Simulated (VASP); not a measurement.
# Ca2Al2O3 (I2_13) in VASP: notebook, part 2 of 2

VASP 6.6.1. The steps go on from the part before.

### Step 4. Relaxation of cell and atoms, PBE

This run uses another cell than the first one, of 14.47 Å³/atom.

Contents of INCAR:

```
PREC = Accurate ; ENCUT = 600
EDIFF = 1E-6 ; ISMEAR = 0
SIGMA = 0.2 ; LREAL = F
LASPH = T ; NELM = 60
ALGO = Normal ; ISIF = 3
LWAVE = F ; LCHARG = F
GGA = PE ; IBRION = 2
NSW = 36 ; EDIFFG = -0.08
```

Contents of KPOINTS:

```
regular mesh
0
Gamma
  3 3 3
```

Contents of POSCAR:

```
Ca2Al2O3
1.0
   -3.7000000000      3.7000000000      3.7000000000
    3.7000000000     -3.7000000000      3.7000000000
    3.7000000000      3.7000000000     -3.7000000000
Ca Al O
4 4 6
Direct
    0.0200000000      0.5000000000      0.0000000000
    0.0000000000      0.0200000000      0.5000000000
    0.5000000000      0.0000000000      0.0200000000
    0.4800000000      0.4800000000      0.4800000000
    0.5000000000      0.0000000000      0.5500000000
    0.5500000000      0.5000000000      0.0000000000
    0.0000000000      0.5500000000      0.5000000000
    0.9500000000      0.9500000000      0.9500000000
    0.4800000000      0.7500000000      0.2300000000
    0.2500000000      0.2700000000      0.0200000000
    0.7500000000      0.2300000000      0.4800000000
    0.0200000000      0.2500000000      0.2700000000
    0.2700000000      0.0200000000      0.2500000000
    0.2300000000      0.4800000000      0.7500000000
```

Started as:

```sh
$ cat potpaw_PBE.64/Ca_sv/POTCAR potpaw_PBE.64/Al/POTCAR potpaw_PBE.64/O/POTCAR > POTCAR
$ mpirun -np 1 vasp_std > vasp.out
```

Run time: 14 min. Hardware: 1 thread of AMD EPYC 9R14 (Zen 4), shared host; peak memory 0.4 GiB.

The run converged. Its results:

```
Free energy                           : -84.4776 eV
Relaxed volume                        : 14.46 Å³/atom
Relaxed cell                          : a = 6.406 Å, b = 6.406 Å, c = 6.406 Å, α = 109.47°, β = 109.47°, γ = 109.47°
Space group after relaxing (to 0.1 Å) : I2_13 (No. 199)
Energy gained by relaxing             : 425.3 meV/atom
Ionic steps                           : 13
Pressure after relaxing               : 0.2 GPa
Largest force after relaxing          : 0.057 eV/Å
Band gap on the k mesh                : zero (bands 44 and 45 overlap by 0.03 eV)
```

Forces in eV/Å, atoms in the order of the input:
```
Ca   0.033 -0.033 -0.033
Ca  -0.033  0.033 -0.033
Ca  -0.033 -0.033  0.033
Ca   0.033  0.033  0.033
Al   0.024  0.024 -0.024
Al  -0.024  0.024  0.024
Al   0.024 -0.024  0.024
Al  -0.024 -0.024 -0.024
O    0.000 -0.044  0.000
O    0.044  0.000  0.000
O   -0.044  0.000  0.000
O    0.000  0.044  0.000
O    0.000  0.000  0.044
O    0.000  0.000 -0.044
```

The path:
| step | energy change (eV) | largest force (eV/Å) | pressure (GPa) | volume (Å³) |
| --- | --- | --- | --- | --- |
| 1 | 0.0000 | 4.6655 | -3.56 | 202.61 |
| 2 | -4.7055 | 1.5417 | 4.95 | 193.34 |
| 3 | -4.8206 | 1.2663 | 7.35 | 191.79 |
| 4 | -5.5702 | 0.7453 | -1.88 | 208.38 |
| 5 | -5.5707 | 0.7427 | -2.03 | 208.77 |
| 6 | -5.7466 | 0.5890 | -0.97 | 205.04 |
| 7 | -5.8913 | 0.2095 | 2.80 | 196.17 |
| 8 | -5.8985 | 0.2520 | 1.95 | 197.83 |
| 9 | -5.9229 | 0.4691 | -0.88 | 202.40 |
| 10 | -5.9354 | 0.2270 | 0.12 | 200.68 |
| 11 | -5.9460 | 0.1191 | -0.08 | 201.84 |
| 12 | -5.9494 | 0.0956 | -0.26 | 202.94 |
| 13 | -5.9536 | 0.0570 | 0.22 | 202.41 |

Final structure:
```yaml
crystal:
  lattice:
    - [-3.69875, 3.69875, 3.69875]
    - [3.69875, -3.69875, 3.69875]
    - [3.69875, 3.69875, -3.69875]
  atoms:
    - { symbol: Ca, position: [0.00334, 0.50000, 0.00000] }
    - { symbol: Ca, position: [0.00000, 0.00334, 0.50000] }
    - { symbol: Ca, position: [0.50000, 0.00000, 0.00334] }
    - { symbol: Ca, position: [0.49666, 0.49666, 0.49666] }
    - { symbol: Al, position: [0.50000, 0.00000, 0.49961] }
    - { symbol: Al, position: [0.49961, 0.50000, 0.00000] }
    - { symbol: Al, position: [0.00000, 0.49961, 0.50000] }
    - { symbol: Al, position: [0.00039, 0.00039, 0.00039] }
    - { symbol: O, position: [0.52676, 0.75000, 0.27676] }
    - { symbol: O, position: [0.25000, 0.22324, 0.97324] }
    - { symbol: O, position: [0.75000, 0.27676, 0.52676] }
    - { symbol: O, position: [0.97324, 0.25000, 0.22324] }
    - { symbol: O, position: [0.22324, 0.97324, 0.25000] }
    - { symbol: O, position: [0.27676, 0.52676, 0.75000] }
```

Levels at points of the mesh, in eV from the Fermi level:
| k point | band 41 | band 42 | band 43 | band 44 | band 45 | band 46 | band 47 | band 48 |
| --- | --- | --- | --- | --- | --- | --- | --- | --- |
| (0.00, 0.00, 0.00) | -4.14 | -1.18 | -1.18 | -1.18 | -0.04 | -0.04 | 2.58 | 2.58 |

Caveat: the k points lie up to 0.40 Å⁻¹ apart in the final cell; the relaxation stopped at a loose force limit of 0.08 eV/Å, so its end isn't a converged minimum.

### Step 5. Single point, PBE

This run uses another cell than the first one, of 14.52 Å³/atom.

Contents of INCAR:

```
ALGO = Normal ; EDIFF = 1E-7
ENCUT = 520 ; GGA = PE
ISIF = 2 ; ISMEAR = 0
LASPH = T ; LCHARG = F
LREAL = F ; LWAVE = F
NBANDS = 57 ; NELM = 80
PREC = Accurate ; SIGMA = 0.1
```

Contents of KPOINTS:

```
k-points
0
Gamma
  6 6 6
```

Contents of POSCAR:

```
Ca2Al2O3
1.0
   -3.7039428229      3.7039428229      3.7039428229
    3.7039428229     -3.7039428229      3.7039428229
    3.7039428229      3.7039428229     -3.7039428229
Ca Al O
4 4 6
Direct
    0.0010458836      0.5000000000      0.0000000000
    0.0000000000      0.0010458836      0.5000000000
    0.5000000000      0.0000000000      0.0010458836
    0.4989541164      0.4989541164      0.4989541164
    0.5000000000      0.0000000000      0.4988220239
    0.4988220239      0.5000000000      0.0000000000
    0.0000000000      0.4988220239      0.5000000000
    0.0011779761      0.0011779761      0.0011779761
    0.5263944789      0.7500000000      0.2763944789
    0.2500000000      0.2236055211      0.9736055211
    0.7500000000      0.2763944789      0.5263944789
    0.9736055211      0.2500000000      0.2236055211
    0.2236055211      0.9736055211      0.2500000000
    0.2763944789      0.5263944789      0.7500000000
```

Started as:

```sh
$ cat potpaw_PBE.64/Ca_sv/POTCAR potpaw_PBE.64/Al/POTCAR potpaw_PBE.64/O/POTCAR > POTCAR
$ mpirun -np 1 vasp_std > vasp.out
```

Wall time 5.1 min (1 thread of AMD EPYC 9R14 (Zen 4), shared host); peak memory 0.38 GiB.

Results (log left out):

```yaml
Free_energy: -84.4587 eV
Pressure: 0.1 GPa
Largest_force: 0.010 eV/Å
Band_gap_on_the_k_mesh: zero (bands 44 and 45 overlap by 0.18 eV)
```

Forces in eV/Å, atoms in the order of the input:
```
Ca   0.006 -0.006 -0.006
Ca  -0.006  0.006 -0.006
Ca  -0.006 -0.006  0.006
Ca   0.006  0.006  0.006
Al  -0.003 -0.003  0.003
Al   0.003 -0.003 -0.003
Al  -0.003  0.003 -0.003
Al   0.003  0.003  0.003
O    0.000  0.000  0.000
O    0.000  0.000  0.000
O    0.000  0.000  0.000
O    0.000  0.000  0.000
O    0.000  0.000  0.000
O    0.000  0.000  0.000
```

Levels at points of the mesh, in eV from the Fermi level:
```
           k point  band 42  band 43  band 44  band 45  band 46  band 47
(0.00, 0.00, 0.00)    -1.22    -1.22    -1.22    -0.05    -0.05     2.54
(0.50, 0.00, 0.00)    -2.56    -1.77    -0.94     0.63     0.80     1.86
(0.50, 0.50, 0.50)    -2.42    -2.42     0.12     0.12     0.12     1.66
```

### Step 6. Relaxation of cell and atoms, PBE

This run uses another cell than the first one, of 14.47 Å³/atom.

Contents of INCAR:

```
SYSTEM = Ca2Al2O3
  ALGO = Normal
  EDIFF = 1E-6
  EDIFFG = -0.01
  ENCUT = 600
  GGA = PE
  IBRION = 2
  ISIF = 3
  ISMEAR = 0
  LASPH = .TRUE.
  LCHARG = .FALSE.
  LREAL = .FALSE.
  LWAVE = .FALSE.
  NELM = 60
  NSW = 100
  PREC = Accurate
  SIGMA = 0.1
```

Contents of KPOINTS:

```
k-points
0
G
  6 6 6
  0 0 0
```

Contents of POSCAR:

```
Ca2Al2O3
1.0
   -3.6999855458      3.6999855458      3.6999855458
    3.6999855458     -3.6999855458      3.6999855458
    3.6999855458      3.6999855458     -3.6999855458
Ca Al O
4 4 6
Direct
    0.0028896003      0.5000000000      0.0000000000
    0.0000000000      0.0028896003      0.5000000000
    0.5000000000      0.0000000000      0.0028896003
    0.4971103997      0.4971103997      0.4971103997
    0.5000000000      0.0000000000      0.4994082722
    0.4994082722      0.5000000000      0.0000000000
    0.0000000000      0.4994082722      0.5000000000
    0.0005917278      0.0005917278      0.0005917278
    0.5257220938      0.7500000000      0.2757220938
    0.2500000000      0.2242779062      0.9742779062
    0.7500000000      0.2757220938      0.5257220938
    0.9742779062      0.2500000000      0.2242779062
    0.2242779062      0.9742779062      0.2500000000
    0.2757220938      0.5257220938      0.7500000000
```

Potentials or basis: VASP PAW PBE potentials, release 64 (Ca_sv, Al, O).

Started as:

```sh
$ cat potpaw_PBE.64/Ca_sv/POTCAR potpaw_PBE.64/Al/POTCAR potpaw_PBE.64/O/POTCAR > POTCAR
$ mpirun -np 1 vasp_std > vasp.out
```

OUTCAR:

```text
SYSTEM = Ca2Al2O3
   EDIFF = 1E-6
   EDIFFG = -0.01
   ENCUT = 600
   GGA = PE
   IBRION = 2
   ISIF = 3
   ISMEAR = 0
   LASPH = .TRUE.
   LREAL = .FALSE.
   NELM = 60
   NSW = 100
   PREC = Accurate

 ion  position               nearest neighbor table
   1  0.003  0.500  0.000-  13 2.49  12 2.49  11 2.49   6 3.18   8 3.20   5 3.20   7 3.20   7 3.21
                             8 3.21   5 3.21   6 3.23
   2  0.000  0.003  0.500-   9 2.49  10 2.49  13 2.49   7 3.18   8 3.20   6 3.20   5 3.20   5 3.21
                             6 3.21   8 3.21   7 3.23
   3  0.500  0.000  0.003-  10 2.49  12 2.49  14 2.49   5 3.18   8 3.20   7 3.20   6 3.20   6 3.21
                             7 3.21   8 3.21   5 3.23
   4  0.497  0.497  0.497-   9 2.49  11 2.49  14 2.49   8 3.18   6 3.20   7 3.20   5 3.20   5 3.21
                             6 3.21   7 3.21   8 3.23
   5  0.500  0.000  0.499-   9 1.86  11 1.86  13 1.86   3 3.18   4 3.20   2 3.20   1 3.20   4 3.21
                             2 3.21   1 3.21   3 3.23
   6  0.499  0.500  0.000-   9 1.86  10 1.86  14 1.86   1 3.18   4 3.20   3 3.20   2 3.20   2 3.21
                             4 3.21   3 3.21   1 3.23
   7  0.000  0.499  0.500-  11 1.86  12 1.86  14 1.86   2 3.18   4 3.20   1 3.20   3 3.20   1 3.21
                             3 3.21   4 3.21   2 3.23
   8  0.001  0.001  0.001-  10 1.86  12 1.86  13 1.86   4 3.18   2 3.20   3 3.20   1 3.20   2 3.21
                             1 3.21   3 3.21   4 3.23
   9  0.526  0.750  0.276-   5 1.86   6 1.86   4 2.49   2 2.49
  10  0.250  0.224  0.974-   6 1.86   8 1.86   2 2.49   3 2.49
  11  0.750  0.276  0.526-   5 1.86   7 1.86   4 2.49   1 2.49
  12  0.974  0.250  0.224-   7 1.86   8 1.86   1 2.49   3 2.49
  13  0.224  0.974  0.250-   5 1.86   8 1.86   1 2.49   2 2.49
  14  0.276  0.526  0.750-   6 1.86   7 1.86   4 2.49   3 2.49

  LATTYP: Found a body centered cubic cell.
 ALAT       =     7.3999710916

  Lattice vectors:

 A1 = (  -3.6999855458,   3.6999855458,   3.6999855458)
 A2 = (   3.6999855458,  -3.6999855458,   3.6999855458)
 A3 = (   3.6999855458,   3.6999855458,  -3.6999855458)

Analysis of symmetry for initial positions (statically):
=====================================================================
 Subroutine PRICEL returns:
 Original cell was already a primitive cell.

 Routine SETGRP: Setting up the symmetry group for a
[... 154 lines left out ...]
   ISMEAR =     0;   SIGMA  =   0.10  broadening in eV -4-tet -1-fermi 0-gaus
   EFERMI_NEDOS =   21; number of points for ismear=-14 and -15
   IALGO  =     38    algorithm
   IMIX   =      4    mixing-type and parameters
     AMIX     =   0.40;   BMIX     =  1.00
     AMIX_MAG =   1.60;   BMIX_MAG =  1.00
  volume/ion in A,a.u.               =      14.47        97.66
  Fermi-wavevector in a.u.,A,eV,Ry     =   1.239793  2.342868 20.913320  1.537086
  Thomas-Fermi vector in A             =   2.374261
   LORBIT       =      0    0 simple, 1 ext, 2 COOP (PROOUT), +10 PAW based schemes
   GGA     = PE    functional components
   LHFCALC =     F    Hartree Fock is set to
   AEXX    =    0.0000 exact exchange contribution
   IVDW    =     0    specifies the selected vdW correction
   LEPSILON=     F    determine dielectric tensor
   LRPA    =     F    only Hartree local field effects (RPA)
 conjugate gradient relaxation of ions
 non-spin polarized calculation
 Gauss-broadening in eV      SIGMA  =   0.10
  energy-cutoff  :      600.00
  volume of cell :      202.61
 maximum number of plane-waves:      6819
 NGX is ok and might be reduce to    54

--------------------------------------- Ionic step        1  -------------------------------------------

 number of electron      87.9999994 magnetization

 Free energy of the ion-electron system (eV)
  ---------------------------------------------------
  ext. energy  EPLUGINS =         0.00000000
  ---------------------------------------------------
  free energy    TOTEN  =       -84.47295838 eV

  energy without entropy =      -84.46370013  energy(sigma->0) =      -84.46832925

------------------------ aborting loop because EDIFF is reached ----------------------------------------

  FORCE on cell =-STRESS in cart. coord.  units (eV):
  Direction    XX          YY          ZZ          XY          YZ          ZX
  --------------------------------------------------------------------------------------
  -------------------------------------------------------------------------------------
  Total        0.2893314      0.2893314      0.2893314      0.0000000      0.0000000      0.0000000
  in kB        2.2879476      2.2879476      2.2879476      0.0000000      0.0000000      0.0000000
  external PRESSURE =       2.2879476 kB  Pullay stress =       0.0000000 kB
[... 275 lines left out ...]
--------------------------------------- Ionic step        7  -------------------------------------------

 number of electron      87.9999982 magnetization

 Free energy of the ion-electron system (eV)
  ---------------------------------------------------
  ext. energy  EPLUGINS =         0.00000000
  ---------------------------------------------------
  free energy    TOTEN  =       -84.47514324 eV

  energy without entropy =      -84.46631494  energy(sigma->0) =      -84.47072909

 E-fermi :   6.3993     XC(G=0): -10.1467

 val. band max:        6.3566586932   @ k =  -0.3333   0.3333   0.3333
 cond. band min:       6.4489512019   @ k =  -0.3333   0.3333   0.3333
 fundamental gap:      0.0922925086
 Fermi energy:         6.3992743918

 k-point     1 :       0.0000    0.0000    0.0000
  band No.  band energies     occupation
      1     -35.2717      2.00000
      2     -35.2484      2.00000
      3     -35.2484      2.00000
      4     -35.2484      2.00000
      5     -16.5627      2.00000
      6     -16.5627      2.00000
[... 1020 lines left out ...]
  FREE ENERGIE OF THE ION-ELECTRON SYSTEM (eV)
  ---------------------------------------------------
  free  energy   TOTEN  =       -84.4751432426 eV

  energy  without entropy=      -84.4663149406  energy(sigma->0) =      -84.47072909

 reached required accuracy - stopping structural energy minimisation
```

CONTCAR:

```text
Ca2Al2O3
   1.00000000000000
    -3.7046343516423264    3.7046343516423264    3.7046343516423264
     3.7046343516423264   -3.7046343516423264    3.7046343516423264
     3.7046343516423264    3.7046343516423264   -3.7046343516423264
  Ca              Al              O
     4     4     6
Direct
     0.0003813075061344    0.5000000000000000    0.0000000000000000
[... 18 lines left out ...]
  0.00000000E+00  0.00000000E+00  0.00000000E+00
  0.00000000E+00  0.00000000E+00  0.00000000E+00
  0.00000000E+00  0.00000000E+00  0.00000000E+00
  0.00000000E+00  0.00000000E+00  0.00000000E+00
  0.00000000E+00  0.00000000E+00  0.00000000E+00
  0.00000000E+00  0.00000000E+00  0.00000000E+00
  0.00000000E+00  0.00000000E+00  0.00000000E+00
  0.00000000E+00  0.00000000E+00  0.00000000E+00
  0.00000000E+00  0.00000000E+00  0.00000000E+00
  0.00000000E+00  0.00000000E+00  0.00000000E+00
```

Wall time 10 min (1 thread of Intel Xeon 6975P-C (Granite Rapids), shared host); peak memory 0.53 GiB.

What came out:

* Free energy: -84.4751 eV
* Relaxed volume: 14.53 Å³/atom
* Relaxed cell: a = 6.417 Å, b = 6.417 Å, c = 6.417 Å, α = 109.47°, β = 109.47°, γ = 109.47°
* Space group after relaxing (to 0.1 Å): I2_13 (No. 199)
* Energy gained by relaxing: 0.2 meV/atom
* Ionic steps: 7
* Pressure after relaxing: 0.0 GPa
* Largest force after relaxing: 0.005 eV/Å
* Band gap on the k mesh: zero (bands 44 and 45 overlap by 0.18 eV)

Forces in eV/Å, atoms in the order of the input:
```
Ca  -0.001  0.001  0.001
Ca   0.001 -0.001  0.001
Ca   0.001  0.001 -0.001
Ca  -0.001 -0.001 -0.001
Al  -0.003 -0.003  0.003
Al   0.003 -0.003 -0.003
Al  -0.003  0.003 -0.003
Al   0.003  0.003  0.003
O    0.000 -0.004  0.000
O    0.004  0.000  0.000
O   -0.004  0.000  0.000
O    0.000  0.004  0.000
O    0.000  0.000  0.004
O    0.000  0.000 -0.004
```

Step by step:
| step | energy change (eV) | largest force (eV/Å) | pressure (GPa) | volume (Å³) |
| --- | --- | --- | --- | --- |
| 1 | 0.0000 | 0.0443 | 0.23 | 202.61 |
| 2 | -0.0007 | 0.0357 | -0.08 | 203.22 |
| 3 | -0.0007 | 0.0338 | -0.07 | 203.19 |
| 4 | -0.0012 | 0.0276 | -0.06 | 203.27 |
| 5 | -0.0020 | 0.0223 | -0.05 | 203.48 |
| 6 | -0.0020 | 0.0211 | -0.04 | 203.54 |
| 7 | -0.0022 | 0.0052 | 0.03 | 203.37 |

Final structure:
```
Ca Al O
1.0
    -3.70463    3.70463    3.70463
     3.70463   -3.70463    3.70463
     3.70463    3.70463   -3.70463
Ca Al O
4 4 6
Direct
  0.00038 0.50000 0.00000
  0.00000 0.00038 0.50000
  0.50000 0.00000 0.00038
  0.49962 0.49962 0.49962
  0.50000 0.00000 0.49855
  0.49855 0.50000 0.00000
  0.00000 0.49855 0.50000
  0.00145 0.00145 0.00145
  0.52659 0.75000 0.27659
  0.25000 0.22341 0.97341
  0.75000 0.27659 0.52659
  0.97341 0.25000 0.22341
  0.22341 0.97341 0.25000
  0.27659 0.52659 0.75000
```

### Step 7. The runs side by side

| task | cell | k mesh | cutoff (eV) | smearing | gap on the mesh (eV) | pressure (GPa) | relaxed volume (Å³/atom) | largest force (eV/Å) |
| --- | --- | --- | --- | --- | --- | --- | --- | --- |
| relaxation of the atoms | atoms relaxed from a = 6.351 Å, angles 109.5°, 14 atoms, atomic positions A | 6 × 6 × 6 | 520 | gaussian 0.1 eV | none | 2.4 | - | 0.01 |
| single point | a = 6.351 Å, angles 109.5°, 14 atoms, atomic positions B | 6 × 6 × 6 | 520 | gaussian 0.1 eV | none | 2.4 | - | 0.01 |
| relaxation of cell and atoms | relaxed from a = 6.409 Å, angles 109.5°, 14 atoms, atomic positions C | 3 × 3 × 3 | 600 | gaussian 0.2 eV | none | 0.2 | 14.46 | 0.06 |
| single point | a = 6.415 Å, angles 109.5°, 14 atoms, atomic positions A | 6 × 6 × 6 | 520 | gaussian 0.1 eV | none | 0.1 | - | 0.01 |
| relaxation of cell and atoms | relaxed from a = 6.409 Å, angles 109.5°, 14 atoms, atomic positions D | 6 × 6 × 6 | 600 | gaussian 0.1 eV | none | 0.0 | 14.53 | 0.01 |

Alike in all rows: level PBE; potentials or basis VASP PAW PBE potentials, release 64 (Ca_sv, Al, O); no spin polarisation.

Caveats: some runs use coarse meshes; the relaxation stopped at a loose force limit of 0.08 eV/Å, so its end isn't a converged minimum (at least some runs).

Absolute energies hang on the potentials; compare differences alone.

The gap in the log of VASP goes by the Fermi energy; the results here count the filled bands.